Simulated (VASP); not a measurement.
A run of VASP 6.6.1:

File INCAR:

```
SYSTEM = SiO2
PREC = Accurate
ENCUT = 600
EDIFF = 1E-6
ISMEAR = 0
SIGMA = 0.05
LREAL = .False.
LASPH = .True.
NELM = 120
ALGO = Normal
ISIF = 2
LWAVE = .False.
LCHARG = .False.
GGA = PE
NBANDS = 25
GGA_COMPAT = .False.
```

KPOINTS

```
regular mesh
0
Gamma
  6 6 6
  0 0 0
```

POSCAR

```
SiO2
1.0
   -2.5133693064      2.5133693064      3.6893905427
    2.5133693064     -2.5133693064      3.6893905427
    2.5133693064      2.5133693064     -3.6893905427
Si O
2 4
Direct
    0.0000000000      0.0000000000      0.0000000000
    0.7500000000      0.2500000000      0.5000000000
    0.9548383759      0.4866243257      0.7837131511
    0.3750000000      0.2170112748      0.3420112748
    0.7829887252      0.1250000000      0.1579887252
    0.8750000000      0.0329887252      0.6579887252
```

Potentials or basis: VASP PAW PBE potentials, release 64 (Si, O).

The run is started by

```sh
$ cat potpaw_PBE.64/Si/POTCAR potpaw_PBE.64/O/POTCAR > POTCAR
$ mpirun -np 1 vasp_std > vasp.out
```

Hardware: 1 thread of Oxide Virtual Turin-like Processor, with other jobs on the host.

**Question.** Estimate the wall time of this run.

**Answer.** It took 9.6 min on 1 thread of Oxide Virtual Turin-like Processor (shared host), peak memory 0.37 GiB. Counts: scf iterations 15, k points 112.
